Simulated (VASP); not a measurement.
# LiCaF3 (P4mm) in VASP: single point with PBE

Aim: the single point of LiCaF3 with PBE.

All numbers are computed with VASP 6.6.1; they aren't measurements. Logs are shortened: lines on timing, memory, paths and dates and some standing lists are left out, and cuts for length are marked.

### 1 The cell of the first run

The structure is tetragonal, space group P4mm (No. 99). The conventional cell has a = 3.761 Å, b = 3.761 Å, c = 3.761 Å, α = 90.00°, β = 90.00°, γ = 90.00°. Within 2.5 Å of Li (site symmetry 4mm) lie 6 F at 1.88 Å. Ca (site symmetry 4mm) has 12 F at 2.64 to 2.68 Å and 8 Li at 3.24 to 3.27 Å within 3.5 Å. Within 2.5 Å of F (site symmetry 2mm) lie 2 Li at 1.88 Å. Within 2.5 Å of F (site symmetry 4mm) lie 2 Li at 1.88 Å.

### 2 Single point, PBE

INCAR

```
SYSTEM = LiCaF3
PREC = Accurate ; ENCUT = 750
EDIFF = 1E-6 ; ISMEAR = 0
SIGMA = 0.01 ; LREAL = .False.
LASPH = .True. ; NELM = 120
ALGO = Normal ; ISIF = 2
LWAVE = .False. ; LCHARG = .False.
GGA = PE ; NBANDS = 25
GGA_COMPAT = .False.
```

KPOINTS

```
Automatic mesh
0
Gamma
  5 5 5
  0 0 0
```

POSCAR

```
LiCaF3
1.0
    3.7612440000      0.0000000000      0.0000000000
    0.0000000000      3.7612440000      0.0000000000
    0.0000000000      0.0000000000      3.7612440000
Li Ca F
1 1 3
Direct
    0.5000000000      0.5000000000      0.5000000000
    0.0000000000      0.0000000000     -0.0066467371
    0.0000000000      0.5000000000      0.5000000000
    0.5000000000      0.5000000000      0.0000000000
    0.5000000000      0.0000000000      0.5000000000
```

Potentials or basis: VASP PAW PBE potentials, release 64 (Li_sv, Ca_sv, F).

Run with:

```
$ cat potpaw_PBE.64/Li_sv/POTCAR potpaw_PBE.64/Ca_sv/POTCAR potpaw_PBE.64/F/POTCAR > POTCAR
$ mpirun -np 1 vasp_std > vasp.out
```

OUTCAR:

```text
SYSTEM = LiCaF3
   PREC = Accurate
   ENCUT = 750
   EDIFF = 1E-6
   ISMEAR = 0
   LREAL = .False.
   LASPH = .True.
   NELM = 120
   ISIF = 2
   GGA = PE

 ion  position               nearest neighbor table
   1  0.500  0.500  0.500-   3 1.88   4 1.88   5 1.88   4 1.88   5 1.88   3 1.88
   2  0.000  0.000  0.993-
   3  0.000  0.500  0.500-   1 1.88   1 1.88
   4  0.500  0.500  0.000-   1 1.88   1 1.88
   5  0.500  0.000  0.500-   1 1.88   1 1.88

  LATTYP: Found a simple cubic cell.
 ALAT       =     3.7612440000

  Lattice vectors:

 A1 = (   3.7612440000,   0.0000000000,   0.0000000000)
 A2 = (   0.0000000000,   3.7612440000,   0.0000000000)
 A3 = (   0.0000000000,   0.0000000000,   3.7612440000)

Analysis of symmetry for initial positions (statically):
=====================================================================
 Subroutine PRICEL returns:
 Original cell was already a primitive cell.

 Routine SETGRP: Setting up the symmetry group for a
 simple cubic supercell.

 Subroutine GETGRP returns: Found  8 space group operations
 (whereof  8 operations were pure point group operations)
 out of a pool of 48 trial point group operations.

The static configuration has the point symmetry C_4v.

Analysis of symmetry for dynamics (positions and initial velocities):
=====================================================================
 Subroutine PRICEL returns:
 Original cell was already a primitive cell.

 Routine SETGRP: Setting up the symmetry group for a
 simple cubic supercell.

 Subroutine GETGRP returns: Found  8 space group operations
 (whereof  8 operations were pure point group operations)
 out of a pool of 48 trial point group operations.

The dynamic configuration has the point symmetry C_4v.

 Subroutine INISYM returns: Found  8 space group operations
 (whereof  8 operations are pure point group operations),
 and found     1 'primitive' translations

----------------------------------------------------------------------------------------

                                     Primitive cell

  volume of cell :      53.2102

  direct lattice vectors                    reciprocal lattice vectors
     3.761244000  0.000000000  0.000000000     0.265869484  0.000000000  0.000000000
     0.000000000  3.761244000  0.000000000     0.000000000  0.265869484  0.000000000
     0.000000000  0.000000000  3.761244000     0.000000000  0.000000000  0.265869484

  length of vectors
     3.761244000  3.761244000  3.761244000     0.265869484  0.265869484  0.265869484

  position of ions in fractional coordinates (direct lattice)
     0.500000000  0.500000000  0.500000000
     0.000000000  0.000000000  0.993353263
     0.000000000  0.500000000  0.500000000
     0.500000000  0.500000000  0.000000000
     0.500000000  0.000000000  0.500000000

  ion indices of the primitive-cell ions
   primitive index   ion index
                 1           1
                 2           2
                 3           3
                 4           4
                 5           5

----------------------------------------------------------------------------------------

 KPOINTS: Automatic mesh

Automatic generation of k-mesh.
 Grid dimensions read from file:
 generate k-points for:    5    5    5

 Generating k-lattice:

  Cartesian coordinates                     Fractional coordinates (reciprocal lattice)
     0.053173897  0.000000000  0.000000000     0.200000000  0.000000000  0.000000000
     0.000000000  0.053173897  0.000000000     0.000000000  0.200000000  0.000000000
     0.000000000  0.000000000  0.053173897     0.000000000  0.000000000  0.200000000

  Length of vectors
     0.053173897  0.053173897  0.053173897

  Shift w.r.t. Gamma in fractional coordinates (k-lattice)
     0.000000000  0.000000000  0.000000000

 Subroutine IBZKPT returns following result:
 ===========================================

 Found     18 irreducible k-points:

 Following reciprocal coordinates:
            Coordinates               Weight
  0.000000  0.000000  0.000000      1.000000
  0.200000  0.000000  0.000000      4.000000
  0.000000  0.000000  0.200000      2.000000
  0.400000  0.000000  0.000000      4.000000
  0.000000  0.000000  0.400000      2.000000
  0.200000  0.200000  0.000000      4.000000
[... 10 lines left out ...]
  0.200000  0.400000  0.400000     16.000000
  0.400000  0.400000  0.400000      8.000000
   k-points           NKPTS =     18   k-points in BZ     NKDIM =     18   number of bands    NBANDS=     25
   number of dos      NEDOS =    301   number of ions     NIONS =      5
   total plane-waves  NPLWV =  46656
   dimension x,y,z NGX =    36 NGY =   36 NGZ =   36
   dimension x,y,z NGXF=    72 NGYF=   72 NGZF=   72
   ions per type =               1   1   3
   NGX,Y,Z   is equivalent  to a cutoff of  15.91, 15.91, 15.91 a.u.
   NGXF,Y,Z  is equivalent  to a cutoff of  31.82, 31.82, 31.82 a.u.
 SYSTEM =  LiCaF3
   PREC   = accura    normal or accurate (medium, high low for compatibility)
   ISTART =      0    job   : 0-new  1-cont  2-samecut
   ICHARG =      2    charge: 1-file 2-atom 10-const
   ISPIN  =      1    spin polarized calculation?
   LNONCOLLINEAR =      F non collinear calculations
   LSORBIT =      F    spin-orbit coupling
   LASPH  =      T    aspherical Exc in radial PAW
   ENCUT  =  750.0 eV  55.12 Ry    7.42 a.u.   8.40  8.40  8.40*2*pi/ulx,y,z
   NELM   =    120;   NELMIN=  2; NELMDL= -5     # of ELM steps
   EDIFF  = 0.1E-05   stopping-criterion for ELM
   LREAL  =      F    real-space projection
   EDIFFG = 0.1E-04   stopping-criterion for IOM
   NSW    =      0    number of steps for IOM
   IBRION =     -1    ionic relax: 0-MD 1-quasi-New 2-CG
   NFREE  =      0    steps in history (QN), initial steepest desc. (CG)
   ISIF   =      2    stress and relaxation
   ISYM   =      2    0-nonsym 1-usesym 2-fastsym
   POTIM  = 0.5000    time-step for ionic-motion
   TEBEG  =    0.0;   TEEND  =   0.0 temperature during run
   PSTRESS=    0.0 pullay stress
   NELECT =      34.0000    total number of electrons
   NUPDOWN=      -1.0000    fix difference up-down
   EMIN   =  10.00;   EMAX   =-10.00  energy-range for DOS
   EFERMI =   0.00;   METHOD = LEGACY
   ISMEAR =     0;   SIGMA  =   0.01  broadening in eV -4-tet -1-fermi 0-gaus
   EFERMI_NEDOS =   21; number of points for ismear=-14 and -15
   IALGO  =     38    algorithm
   IMIX   =      4    mixing-type and parameters
     AMIX     =   0.40;   BMIX     =  1.00
     AMIX_MAG =   1.60;   BMIX_MAG =  1.00
  volume/ion in A,a.u.               =      10.64        71.82
  Fermi-wavevector in a.u.,A,eV,Ry     =   1.410056  2.664619 27.051883  1.988257
  Thomas-Fermi vector in A             =   2.532049
   LORBIT       =      0    0 simple, 1 ext, 2 COOP (PROOUT), +10 PAW based schemes
   GGA     = PE    functional components
   LHFCALC =     F    Hartree Fock is set to
   AEXX    =    0.0000 exact exchange contribution
   IVDW    =     0    specifies the selected vdW correction
   LEPSILON=     F    determine dielectric tensor
   LRPA    =     F    only Hartree local field effects (RPA)
 non-spin polarized calculation
 Gauss-broadening in eV      SIGMA  =   0.01
  energy-cutoff  :      750.00
  volume of cell :       53.21
 maximum number of plane-waves:      2517
 NGX is ok and might be reduce to    36

 number of electron      33.9999984 magnetization

 Free energy of the ion-electron system (eV)
  ---------------------------------------------------
  ext. energy  EPLUGINS =         0.00000000
  ---------------------------------------------------
  free energy    TOTEN  =       -26.10845175 eV

  energy without entropy =      -26.10845175  energy(sigma->0) =      -26.10845175

 E-fermi :   0.0611     XC(G=0): -10.2724

 val. band max:       -0.0110306448   @ k =   0.4000   0.4000   0.4000
 cond. band min:       6.5592260587   @ k =   0.0000   0.0000   0.0000
 fundamental gap:      6.5702567034
 Fermi energy:         0.0611339930

 k-point     1 :       0.0000    0.0000    0.0000
  band No.  band energies     occupation
      1     -40.1146      2.00000
      2     -37.7112      2.00000
      3     -20.2182      2.00000
      4     -19.2915      2.00000
      5     -19.2914      2.00000
      6     -18.6273      2.00000
[... 17 lines left out ...]
     24      17.5924      0.00000
     25      17.5953      0.00000

 k-point     2 :       0.2000    0.0000    0.0000
  band No.  band energies     occupation
      1     -40.1132      2.00000
      2     -37.7082      2.00000
      3     -20.2367      2.00000
      4     -19.4627      2.00000
      5     -19.2843      2.00000
      6     -18.6215      2.00000
[... 17 lines left out ...]
     24      15.5881      0.00000
     25      17.5458      0.00000

 k-point     3 :       0.0000    0.0000    0.2000
  band No.  band energies     occupation
      1     -40.1132      2.00000
      2     -37.7082      2.00000
      3     -20.2369      2.00000
      4     -19.4617      2.00000
      5     -19.2847      2.00000
      6     -18.6215      2.00000
[... 17 lines left out ...]
     24      15.5874      0.00000
     25      17.5462      0.00000

 k-point     4 :       0.4000    0.0000    0.0000
  band No.  band energies     occupation
      1     -40.1111      2.00000
      2     -37.7032      2.00000
      3     -20.2689      2.00000
      4     -19.6574      2.00000
      5     -19.2729      2.00000
      6     -18.6121      2.00000
[... 17 lines left out ...]
     24      12.5677      0.00000
     25      17.4393      0.00000
[... 309 lines left out ...]
 k-point    16 :       0.4000    0.4000    0.2000
  band No.  band energies     occupation
      1     -40.1067      2.00000
      2     -37.6926      2.00000
      3     -19.9611      2.00000
      4     -19.7969      2.00000
      5     -19.5434      2.00000
      6     -18.6418      2.00000
[... 17 lines left out ...]
     24      13.4740      0.00000
     25      13.6936      0.00000

 k-point    17 :       0.2000    0.4000    0.4000
  band No.  band energies     occupation
      1     -40.1067      2.00000
      2     -37.6926      2.00000
      3     -19.9610      2.00000
      4     -19.7958      2.00000
      5     -19.5445      2.00000
      6     -18.6416      2.00000
[... 17 lines left out ...]
     24      13.4690      0.00000
     25      13.7015      0.00000

 k-point    18 :       0.4000    0.4000    0.4000
  band No.  band energies     occupation
      1     -40.1048      2.00000
      2     -37.6882      2.00000
      3     -19.8085      2.00000
      4     -19.6506      2.00000
      5     -19.6487      2.00000
      6     -18.6743      2.00000
[... 17 lines left out ...]
     24      14.1461      0.00000
     25      14.6516      0.00000

------------------------ aborting loop because EDIFF is reached ----------------------------------------

  FORCE on cell =-STRESS in cart. coord.  units (eV):
  Direction    XX          YY          ZZ          XY          YZ          ZX
  --------------------------------------------------------------------------------------
  -------------------------------------------------------------------------------------
  Total       -0.0672655     -0.0672655     -0.0632576      0.0000000      0.0000000     -0.0000000
  in kB       -2.0253904     -2.0253904     -1.9047107      0.0000000      0.0000000     -0.0000000
  external PRESSURE =      -1.9851638 kB  Pullay stress =       0.0000000 kB

 VOLUME and BASIS-vectors are now :
 -----------------------------------------------------------------------------
  energy-cutoff  :      750.00
  volume of cell :       53.21
      direct lattice vectors                 reciprocal lattice vectors
     3.761244000  0.000000000  0.000000000     0.265869484  0.000000000  0.000000000
     0.000000000  3.761244000  0.000000000     0.000000000  0.265869484  0.000000000
     0.000000000  0.000000000  3.761244000     0.000000000  0.000000000  0.265869484

 POSITION                                       TOTAL-FORCE (eV/Angst)
 -----------------------------------------------------------------------------------
      1.88062      1.88062      1.88062        -0.000000     -0.000000     -0.028182
      0.00000      0.00000      3.73624         0.000000     -0.000000     -0.004384
      0.00000      1.88062      1.88062        -0.000000     -0.000000      0.024261
      1.88062      1.88062      0.00000        -0.000000      0.000000     -0.015955
      1.88062      0.00000      1.88062        -0.000000     -0.000000      0.024261
 -----------------------------------------------------------------------------------
    total drift:                                0.000000      0.000000      0.000039

  FREE ENERGIE OF THE ION-ELECTRON SYSTEM (eV)
  ---------------------------------------------------
  free  energy   TOTEN  =       -26.1084517546 eV

  energy  without entropy=      -26.1084517546  energy(sigma->0) =      -26.10845175
```

Run time: 28 s. Hardware: 1 thread of Intel Xeon 8481C, shared host; peak memory 0.22 GiB.

Results:

```
Free energy            : -26.1085 eV
Pressure               : -0.2 GPa
Largest force          : 0.028 eV/Å
Band gap on the k mesh : 6.57 eV (least direct gap 6.60 eV)
```

Forces in eV/Å, atoms in the order of the input:
```
Li   0.000  0.000 -0.028
Ca   0.000  0.000 -0.004
F    0.000  0.000  0.024
F    0.000  0.000 -0.016
F    0.000  0.000  0.024
```

Levels at points of the mesh, in eV from the valence-band top:
| k point | band 15 | band 16 | band 17 | band 18 | band 19 | band 20 |
| --- | --- | --- | --- | --- | --- | --- |
| (0.00, 0.00, 0.00) | -0.03 | -0.03 | -0.03 | 6.57 | 6.57 | 6.94 |
